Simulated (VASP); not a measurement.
# AlGa3P4 (Pmm2) in VASP: single point with PBE

Aim: the single point of AlGa3P4 with PBE.

Everything below comes from runs of VASP 6.6.1. Logs are shortened: lines on timing, memory, paths and dates and some standing lists are left out, and cuts for length are marked.

## Step 1: The cell of the first run

The structure is orthorhombic, space group Pmm2 (No. 25). Conventional cell: a = 3.897 Å, b = 7.789 Å, c = 5.502 Å, α = 90.00°, β = 90.00°, γ = 90.00°. Within 3.1 Å of Al (site symmetry mm2) lie 4 P at 2.38 Å. P (site symmetry mm2) has 2 Al at 2.38 Å and 2 Ga at 2.39 Å within 3.1 Å. Within 3.1 Å of P (site symmetry m) lie 1 Al at 2.38 Å and 3 Ga at 2.38 to 2.39 Å. P (site symmetry mm2) has 4 Ga at 2.38 to 2.39 Å within 3.1 Å. Within 3.1 Å of Ga (site symmetry m) lie 4 P at 2.38 to 2.39 Å. Within 3.2 Å of Ga (site symmetry mm2) lie 4 P at 2.38 to 2.39 Å.

## Step 2: Single point, PBE

File INCAR:

```
PREC = Accurate
ENCUT = 520
EDIFF = 1E-7
ISMEAR = -1
SIGMA = 0.02
LREAL = False
LASPH = True
NELM = 80
ALGO = Normal
ISIF = 2
LWAVE = False
LCHARG = False
GGA = PE
NBANDS = 41
```

File KPOINTS:

```
regular mesh
0
Gamma
  6 4 4
```

File POSCAR:

```
AlGa3P4
1.0
    3.8974942554      0.0000000000      0.0000000000
    0.0000000000      7.7888960967      0.0000000000
    0.0000000000      0.0000000000      5.5020580801
Al P Ga
1 4 3
Direct
    0.0000000000      0.0000000000      0.0005275670
    0.5000000000      0.0000000000      0.2489471710
    0.0000000000      0.2495586255      0.7504681336
    0.5000000000      0.5000000000      0.2497122183
    0.0000000000      0.7504413745      0.7504681336
    0.5000000000      0.2502484380      0.5000588960
    0.0000000000      0.5000000000     -0.0002410154
    0.5000000000      0.7497515620      0.5000588960
```

Potentials or basis: VASP PAW PBE potentials, release 64 (Al, P, Ga_d).

Started as:

```
$ cat potpaw_PBE.64/Al/POTCAR potpaw_PBE.64/P/POTCAR potpaw_PBE.64/Ga_d/POTCAR > POTCAR
$ mpirun -np 1 vasp_std > vasp.out
```

OUTCAR:

```text
PREC = Accurate
   ENCUT = 520
   EDIFF = 1E-7
   ISMEAR = -1
   LREAL = False
   LASPH = True
   NELM = 80
   ISIF = 2
   GGA = PE

 ion  position               nearest neighbor table
   1  0.000  0.000  0.001-   2 2.38   2 2.38   5 2.38   3 2.38
   2  0.500  0.000  0.249-   1 2.38   1 2.38   8 2.39   6 2.39
   3  0.000  0.250  0.750-   1 2.38   7 2.38   6 2.39   6 2.39
   4  0.500  0.500  0.250-   6 2.38   8 2.38   7 2.39   7 2.39
   5  0.000  0.750  0.750-   1 2.38   7 2.38   8 2.39   8 2.39
   6  0.500  0.250  0.500-   4 2.38   3 2.39   3 2.39   2 2.39
   7  0.000  0.500  1.000-   3 2.38   5 2.38   4 2.39   4 2.39
   8  0.500  0.750  0.500-   4 2.38   5 2.39   5 2.39   2 2.39

  LATTYP: Found a simple orthorhombic cell.
 ALAT       =     3.8974942554
 B/A-ratio  =     1.4116911327
 C/A-ratio  =     1.9984368382

  Lattice vectors:

 A1 = (  -3.8974942554,   0.0000000000,   0.0000000000)
 A2 = (   0.0000000000,   0.0000000000,   5.5020580801)
 A3 = (   0.0000000000,   7.7888960967,   0.0000000000)

Analysis of symmetry for initial positions (statically):
=====================================================================
 Subroutine PRICEL returns:
 Original cell was already a primitive cell.

 Routine SETGRP: Setting up the symmetry group for a
 simple orthorhombic supercell.

 Subroutine GETGRP returns: Found  4 space group operations
 (whereof  4 operations were pure point group operations)
 out of a pool of  8 trial point group operations.

The static configuration has the point symmetry C_2v.

Analysis of symmetry for dynamics (positions and initial velocities):
=====================================================================
 Subroutine PRICEL returns:
 Original cell was already a primitive cell.

 Routine SETGRP: Setting up the symmetry group for a
 simple orthorhombic supercell.

 Subroutine GETGRP returns: Found  4 space group operations
 (whereof  4 operations were pure point group operations)
 out of a pool of  8 trial point group operations.

The dynamic configuration has the point symmetry C_2v.

 Subroutine INISYM returns: Found  4 space group operations
 (whereof  4 operations are pure point group operations),
 and found     1 'primitive' translations

----------------------------------------------------------------------------------------

                                     Primitive cell
[... 102 lines left out ...]
   NELM   =     80;   NELMIN=  2; NELMDL= -5     # of ELM steps
   EDIFF  = 0.1E-06   stopping-criterion for ELM
   LREAL  =      F    real-space projection
   EDIFFG = 0.1E-05   stopping-criterion for IOM
   NSW    =      0    number of steps for IOM
   IBRION =     -1    ionic relax: 0-MD 1-quasi-New 2-CG
   NFREE  =      0    steps in history (QN), initial steepest desc. (CG)
   ISIF   =      2    stress and relaxation
   ISYM   =      2    0-nonsym 1-usesym 2-fastsym
   POTIM  = 0.5000    time-step for ionic-motion
   TEBEG  =    0.0;   TEEND  =   0.0 temperature during run
   PSTRESS=    0.0 pullay stress
   NELECT =      62.0000    total number of electrons
   NUPDOWN=      -1.0000    fix difference up-down
   EMIN   =  10.00;   EMAX   =-10.00  energy-range for DOS
   EFERMI =   0.00;   METHOD = LEGACY
   ISMEAR =    -1;   SIGMA  =   0.02  broadening in eV -4-tet -1-fermi 0-gaus
   EFERMI_NEDOS =   21; number of points for ismear=-14 and -15
   IALGO  =     38    algorithm
   IMIX   =      4    mixing-type and parameters
     AMIX     =   0.40;   BMIX     =  1.00
     AMIX_MAG =   1.60;   BMIX_MAG =  1.00
  volume/ion in A,a.u.               =      20.88       140.89
  Fermi-wavevector in a.u.,A,eV,Ry     =   1.176549  2.223354 18.834091  1.384267
  Thomas-Fermi vector in A             =   2.312911
   LORBIT       =      0    0 simple, 1 ext, 2 COOP (PROOUT), +10 PAW based schemes
   GGA     = PE    functional components
   LHFCALC =     F    Hartree Fock is set to
   AEXX    =    0.0000 exact exchange contribution
   IVDW    =     0    specifies the selected vdW correction
   LEPSILON=     F    determine dielectric tensor
   LRPA    =     F    only Hartree local field effects (RPA)
 non-spin polarized calculation
  energy-cutoff  :      520.00
  volume of cell :      167.03
 maximum number of plane-waves:      4548
 NGX is ok and might be reduce to    30
   NGX = 15   NGY = 29   NGZ = 21

 number of electron      61.9999975 magnetization

 Free energy of the ion-electron system (eV)
  ---------------------------------------------------
  ext. energy  EPLUGINS =         0.00000000
  ---------------------------------------------------
  free energy    TOTEN  =       -37.73474927 eV

  energy without entropy =      -37.73474927  energy(sigma->0) =      -37.73474927

 E-fermi :   4.7712     XC(G=0):  -9.5465

 val. band max:        4.3408908106   @ k =   0.0000   0.0000   0.0000
 cond. band min:       5.9590722279   @ k =   0.0000   0.0000   0.5000
 fundamental gap:      1.6181814173
 Fermi energy:         4.7711729755

 k-point     1 :       0.0000    0.0000    0.0000
  band No.  band energies     occupation
      1     -10.1465      2.00000
      2     -10.1029      2.00000
      3     -10.0976      2.00000
      4     -10.0503      2.00000
      5     -10.0474      2.00000
      6     -10.0435      2.00000
[... 1045 lines left out ...]
     40      10.8080      0.00000
     41      10.8225      0.00000

 [... further k-points ...]
[... 5 lines left out ...]
  --------------------------------------------------------------------------------------
  -------------------------------------------------------------------------------------
  Total       -0.0591932     -0.0391122     -0.0413993      0.0000000      0.0000000      0.0000000
  in kB       -0.5678003     -0.3751775     -0.3971160      0.0000000      0.0000000      0.0000000
  external PRESSURE =      -0.4466979 kB  Pullay stress =       0.0000000 kB

 VOLUME and BASIS-vectors are now :
 -----------------------------------------------------------------------------
  energy-cutoff  :      520.00
  volume of cell :      167.03
      direct lattice vectors                 reciprocal lattice vectors
     3.897494255  0.000000000  0.000000000     0.256575106  0.000000000  0.000000000
     0.000000000  7.788896097  0.000000000     0.000000000  0.128387898  0.000000000
     0.000000000  0.000000000  5.502058080     0.000000000  0.000000000  0.181750172

 POSITION                                       TOTAL-FORCE (eV/Angst)
 -----------------------------------------------------------------------------------
      0.00000      0.00000      0.00290        -0.000000      0.000000     -0.000717
      1.94875      0.00000      1.36972        -0.000000      0.000000     -0.004385
      0.00000      1.94379      4.12912        -0.000000     -0.003976      0.003556
      1.94875      3.89445      1.37393        -0.000000      0.000000     -0.000261
      0.00000      5.84511      4.12912         0.000000      0.003976      0.003556
      1.94875      1.94916      2.75135        -0.000000     -0.000521     -0.000498
      0.00000      3.89445      5.50073        -0.000000      0.000000     -0.000753
      1.94875      5.83974      2.75135        -0.000000      0.000521     -0.000498
 -----------------------------------------------------------------------------------
    total drift:                                0.000000      0.000000      0.000052

  FREE ENERGIE OF THE ION-ELECTRON SYSTEM (eV)
  ---------------------------------------------------
  free  energy   TOTEN  =       -37.7347492692 eV

  energy  without entropy=      -37.7347492692  energy(sigma->0) =      -37.73474927
```

It took 4 min on 1 thread of Intel Xeon Platinum 8375C at 2.90GHz (Ice Lake), shared host; peak memory 0.37 GiB.

Results:

| Quantity | Value |
| --- | --- |
| Free energy | -37.7347 eV |
| Pressure | 0.0 GPa |
| Largest force | 0.005 eV/Å |
| Band gap on the k mesh | 1.62 eV (least direct gap 1.70 eV) |

Forces on the atoms (eV/Å):
```
Al   0.000  0.000 -0.001
P    0.000  0.000 -0.004
P    0.000 -0.004  0.004
P    0.000  0.000  0.000
P    0.000  0.004  0.004
Ga   0.000 -0.001  0.000
Ga   0.000  0.000 -0.001
Ga   0.000  0.001  0.000
```

Levels at points of the mesh, in eV from the valence-band top:
| k point | band 28 | band 29 | band 30 | band 31 | band 32 | band 33 | band 34 | band 35 |
| --- | --- | --- | --- | --- | --- | --- | --- | --- |
| (0.00, 0.00, 0.00) | -1.06 | -0.01 | 0.00 | 0.00 | 1.70 | 1.76 | 2.13 | 3.21 |
| (0.50, 0.00, 0.00) | -2.44 | -2.43 | -1.09 | -1.06 | 1.69 | 1.70 | 1.75 | 2.14 |
| (0.00, 0.50, 0.00) | -1.27 | -1.15 | -0.32 | -0.16 | 2.20 | 2.31 | 2.97 | 3.34 |
| (0.50, 0.50, 0.00) | -2.29 | -2.28 | -2.27 | -2.24 | 2.77 | 2.80 | 2.84 | 3.09 |
| (0.00, 0.00, 0.50) | -1.02 | -1.01 | -0.97 | -0.96 | 1.62 | 1.91 | 2.26 | 2.61 |
| (0.50, 0.00, 0.50) | -1.02 | -1.01 | -0.96 | -0.96 | 1.62 | 2.08 | 4.55 | 4.59 |
| (0.00, 0.50, 0.50) | -1.41 | -1.27 | -1.25 | -1.21 | 2.64 | 2.69 | 2.77 | 3.22 |
| (0.50, 0.50, 0.50) | -1.78 | -1.78 | -1.71 | -1.71 | 3.27 | 3.44 | 3.49 | 4.00 |

A k mesh can miss the band edges.
